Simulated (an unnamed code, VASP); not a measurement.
## Two plane-wave programs on GaSb

```
Ga Sb
1.0
     0.00000    3.02449    3.02449
     3.02449    0.00000    3.02449
     3.02449    3.02449    0.00000
Ga Sb
1 1
Direct
  0.00000 0.00000 0.00000
  0.25000 0.25000 0.25000
```

Alike in both runs: task relaxation of cell and atoms; functional LDA; k mesh 12 × 12 × 12; occupations fermi-dirac, width 0.15 eV; no spin polarisation.

|  | VASP | unnamed code |
| --- | --- | --- |
| version | VASP 6.6.1 | unnamed code |
| potentials or method | VASP PAW LDA potentials, release 64 (Ga_d, Sb), cutoff 500 eV | scalar-relativistic, plane waves, PAW |
| valence electrons in the cell | 18 | 28 |

|  | VASP | unnamed code | unnamed code less VASP |
| --- | --- | --- | --- |
| gap on the k mesh at the Fermi level, each at its own relaxed structure (eV) | none | none | - |
| relaxed volume (Å³/atom) | 27.79 | 27.69 | -0.099 |
| relaxed cell length with the largest relative difference (Å) | 4.283 | 4.278 | -0.0051 |

LDA's correlation is that of Perdew and Zunger in VASP and of Perdew and Wang (1992) in the unnamed code. A gap of «none» marks a metal or a gap that the smearing closes. VASP's potentials hold 18 valence electrons a cell and the unnamed code's 28, so a difference there can come from the potentials and not from the codes.

Neither program's run includes spin-orbit coupling.

How long it took:

|  | VASP | unnamed code |
| --- | --- | --- |
| wall time | not given | 6.6 s |
| run on | 1 core | 4 threads |
| processor | Intel Xeon 6975P-C (Granite Rapids) | Intel Xeon Platinum 8559C (Emerald Rapids) |
| launch command | `mpirun -np 1 vasp_std > vasp.out` | `dft run input.yaml --threads 4 --pin off --max-ram 10240MiB --backend cpu --events-out ev --progress --plain --runs-dir out` |

Each time is that of a single run on a host shared with other jobs, which can slow it. The unnamed code's time covers its whole relaxation, of 3 steps. The unnamed code was a development build. These times show the scale of the cost.
